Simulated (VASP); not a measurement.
# Y2Si3O (C2/m) in VASP: a series of runs, part 2 of 2

VASP 6.6.1.

## 3. Single point, PBE, collinear spin, ferromagnetic start

INCAR reads:

```
SYSTEM = Y2Si3O
PREC = Accurate
ENCUT = 520
EDIFF = 1E-7
ISMEAR = 0
SIGMA = 0.1
LREAL = .FALSE.
LASPH = .TRUE.
NELM = 150
ALGO = Normal
ISIF = 2
LWAVE = .FALSE.
LCHARG = .TRUE.
ISPIN = 2
MAGMOM = 0 0 0 0 0 1
LORBIT = 11
LMAXMIX = 4
GGA = PE
LELF = .TRUE.
LVHAR = .TRUE.
NBANDS = 33
```

KPOINTS reads:

```
regular mesh
0
G
  6 6 2
  0 0 0
```

POSCAR reads:

```
Y2Si3O
1.0
    4.3509729176     -1.7315648023      0.0000000000
    4.3509729176      1.7315648023      0.0000000000
   -0.6757163128      0.0000000000      7.6063278652
Y Si O
2 3 1
Direct
    0.4385478509      0.4385478509      0.7922518908
    0.5614521491      0.5614521491      0.2077481092
    0.2918528648      0.2918528648      0.4012916004
    0.7081471352      0.7081471352      0.5987083996
    0.0000000000      0.0000000000      0.5000000000
    0.0000000000      0.0000000000      0.0000000000
```

Potentials or basis: VASP PAW PBE potentials, release 64 (Y_sv, Si, O).

Launch:

```
$ cat potpaw_PBE.64/Y_sv/POTCAR potpaw_PBE.64/Si/POTCAR potpaw_PBE.64/O/POTCAR > POTCAR
$ mpirun -np 1 vasp_std > vasp.out
```

OUTCAR:

```text
SYSTEM = Y2Si3O
   PREC = Accurate
   ENCUT = 520
   EDIFF = 1E-7
   ISMEAR = 0
   LREAL = .FALSE.
   LASPH = .TRUE.
   NELM = 150
   ISIF = 2
   ISPIN = 2
   LORBIT = 11
   GGA = PE

 ion  position               nearest neighbor table
   1  0.439  0.439  0.792-   6 2.38   6 2.38   4 2.88   5 2.91   5 2.91   4 2.95   4 2.95   3 3.14
                             2 3.26
   2  0.561  0.561  0.208-   6 2.38   6 2.38   3 2.88   5 2.91   5 2.91   3 2.95   3 2.95   4 3.14
                             1 3.26
   3  0.292  0.292  0.401-   4 2.45   4 2.45   5 2.57   5 2.57   5 2.71   2 2.88   2 2.95   2 2.95
                             1 3.14
   4  0.708  0.708  0.599-   3 2.45   3 2.45   5 2.57   5 2.57   5 2.71   1 2.88   1 2.95   1 2.95
                             2 3.14
   5  0.000  0.000  0.500-   4 2.57   4 2.57   3 2.57   3 2.57   3 2.71   4 2.71   1 2.91   2 2.91
                             1 2.91   2 2.91
   6  0.000  0.000  0.000-   2 2.38   2 2.38   1 2.38   1 2.38

  LATTYP: Found a base centered monoclinic cell.
 ALAT       =     8.7019458352
 B/A-ratio  =     0.3979718640
 C/A-ratio  =     0.8775373943
 COS(beta)  =    -0.0884875959

  Lattice vectors:

 A1 = (   4.3509729176,  -1.7315648023,   0.0000000000)
 A2 = (   4.3509729176,   1.7315648023,   0.0000000000)
 A3 = (  -0.6757163128,   0.0000000000,   7.6063278652)

Analysis of symmetry for initial positions (statically):
=====================================================================
 Subroutine PRICEL returns:
 Original cell was already a primitive cell.

 Routine SETGRP: Setting up the symmetry group for a
 base centered monoclinic supercell.

 Subroutine GETGRP returns: Found  4 space group operations
 (whereof  4 operations were pure point group operations)
 out of a pool of  4 trial point group operations.

[... 192 lines left out ...]

 spin component 1

 k-point     1 :       0.0000    0.0000    0.0000
  band No.  band energies     occupation
      1     -36.9507      1.00000
      2     -36.9110      1.00000
      3     -17.5150      1.00000
      4     -17.0503      1.00000
      5     -17.0098      1.00000
      6     -16.8876      1.00000
[... 829 lines left out ...]
     31      10.6005      0.00000
     32      11.2485      0.00000

 [... further k-points ...]

 spin component 2

 k-point     1 :       0.0000    0.0000    0.0000
  band No.  band energies     occupation
      1     -36.9507      1.00000
      2     -36.9110      1.00000
      3     -17.5150      1.00000
      4     -17.0503      1.00000
      5     -17.0098      1.00000
      6     -16.8876      1.00000
[... 829 lines left out ...]
     31      10.6005      0.00000
     32      11.2485      0.00000

 [... further k-points ...]

 [bands above 32 left out]

------------------------ aborting loop because EDIFF is reached ----------------------------------------

  FORCE on cell =-STRESS in cart. coord.  units (eV):
  Direction    XX          YY          ZZ          XY          YZ          ZX
  --------------------------------------------------------------------------------------
  -------------------------------------------------------------------------------------
  Total        2.3930829      0.0953141      0.3780774      0.0000000      0.0000000     -0.0032246
  in kB       33.4532375      1.3324090      5.2851961      0.0000000      0.0000000     -0.0450774
  external PRESSURE =      13.3569476 kB  Pullay stress =       0.0000000 kB

 VOLUME and BASIS-vectors are now :
 -----------------------------------------------------------------------------
  energy-cutoff  :      520.00
  volume of cell :      114.61
      direct lattice vectors                 reciprocal lattice vectors
     4.350972918 -1.731564802  0.000000000     0.114916827 -0.288756158  0.010208760
     4.350972918  1.731564802  0.000000000     0.114916827  0.288756158  0.010208760
    -0.675716313  0.000000000  7.606327865     0.000000000  0.000000000  0.131469484

 POSITION                                       TOTAL-FORCE (eV/Angst)
 -----------------------------------------------------------------------------------
      3.28088      0.00000      6.02613         0.003974      0.000000     -0.042865
      4.74535      0.00000      1.58020        -0.003974      0.000000      0.042865
      2.26853      0.00000      3.05236        -0.006589      0.000000      0.056626
      5.75770      0.00000      4.55397         0.006589      0.000000     -0.056626
     -0.33786      0.00000      3.80316         0.000000      0.000000      0.000000
      0.00000      0.00000      0.00000         0.000000      0.000000      0.000000
 -----------------------------------------------------------------------------------
    total drift:                               -0.000000     -0.000000      0.000000

  FREE ENERGIE OF THE ION-ELECTRON SYSTEM (eV)
  ---------------------------------------------------
  free  energy   TOTEN  =       -40.6147663221 eV

  energy  without entropy=      -40.6015166072  energy(sigma->0) =      -40.60814146

 total charge

# of ion       s       p       d       f       tot
--------------------------------------------------
    1        2.174   6.354   1.080   0.068   9.675
    2        2.174   6.354   1.080   0.068   9.675
    3        0.777   0.892   0.000   0.000   1.670
    4        0.777   0.892   0.000   0.000   1.670
    5        0.809   0.835   0.000   0.000   1.644
    6        1.556   3.408   0.000   0.000   4.964
--------------------------------------------------
tot          8.267  18.736   2.159   0.135  29.297

 magnetization (x)

# of ion       s       p       d       f       tot
--------------------------------------------------
    1        0.000  -0.000  -0.000   0.000   0.000
    2        0.000  -0.000  -0.000   0.000   0.000
    3        0.000  -0.000   0.000   0.000  -0.000
    4        0.000  -0.000   0.000   0.000  -0.000
    5        0.000  -0.000   0.000   0.000  -0.000
    6        0.000  -0.000   0.000   0.000  -0.000
--------------------------------------------------
tot          0.000  -0.000  -0.000   0.000   0.000
```

OSZICAR:

```text
N       E                     dE             d eps       ncg     rms          rms(c)
DAV:   1     0.172097979951E+03    0.17210E+03   -0.17837E+04  3432   0.110E+03
DAV:   2    -0.295049928029E+02   -0.20160E+03   -0.19277E+03  4107   0.260E+02
DAV:   3    -0.441217881036E+02   -0.14617E+02   -0.14436E+02  5477   0.511E+01
DAV:   4    -0.449733282102E+02   -0.85154E+00   -0.84922E+00  5064   0.106E+01
DAV:   5    -0.449909965567E+02   -0.17668E-01   -0.17667E-01  5035   0.155E+00    0.385E+01
DAV:   6    -0.407744869726E+02    0.42165E+01   -0.16284E+01  4147   0.186E+01    0.317E+01
DAV:   7    -0.406494893171E+02    0.12500E+00   -0.28343E+00  4655   0.803E+00    0.190E+01
DAV:   8    -0.406127253788E+02    0.36764E-01   -0.55855E-01  5067   0.350E+00    0.298E+00
DAV:   9    -0.406149660095E+02   -0.22406E-02   -0.53254E-02  4104   0.114E+00    0.111E+00
DAV:  10    -0.406145471982E+02    0.41881E-03   -0.95209E-03  4744   0.491E-01    0.370E-01
DAV:  11    -0.406146025676E+02   -0.55369E-04   -0.24796E-03  4200   0.239E-01    0.114E-01
DAV:  12    -0.406146946893E+02   -0.92122E-04   -0.23404E-04  4940   0.741E-02    0.563E-02
DAV:  13    -0.406147417395E+02   -0.47050E-04   -0.49690E-05  4418   0.339E-02    0.281E-02
DAV:  14    -0.406147627501E+02   -0.21011E-04   -0.25351E-05  4197   0.188E-02    0.952E-03
DAV:  15    -0.406147653440E+02   -0.25939E-05   -0.31599E-06  4643   0.786E-03    0.484E-03
DAV:  16    -0.406147662312E+02   -0.88720E-06   -0.13392E-06  3858   0.530E-03    0.180E-03
DAV:  17    -0.406147663221E+02   -0.90891E-07   -0.23948E-07  4008   0.205E-03
   1 F= -.40614766E+02 E0= -.40608141E+02  d E =-.132497E-01  mag=    -0.0000
```

Run time: 2.7 min. Hardware: 1 thread of Intel Xeon 6975P-C (Granite Rapids), shared host; peak memory 0.41 GiB.

Results:

| Quantity | Value |
| --- | --- |
| Free energy | -40.6148 eV |
| Pressure | 1.3 GPa |
| Largest force | 0.057 eV/Å |
| Band gap on the k mesh | zero (filled and empty bands overlap) |
| Net moment | 0.00 μB per cell |
| Valence electrons inside the program's atomic spheres | Y 9.68; Si 1.67, 1.64 (each value once); O 4.96 |

Forces on the atoms (eV/Å):
```
Y    0.004  0.000 -0.043
Y   -0.004  0.000  0.043
Si  -0.007  0.000  0.057
Si   0.007  0.000 -0.057
Si   0.000  0.000  0.000
O    0.000  0.000  0.000
```

Stress tensor (GPa, compression positive):
```
3.35 0.00 0.00
0.00 0.13 0.00
0.00 0.00 0.53
```

Caveat: the k points lie up to 0.41 Å⁻¹ apart, too coarse for converged energies and pressures of a metal.
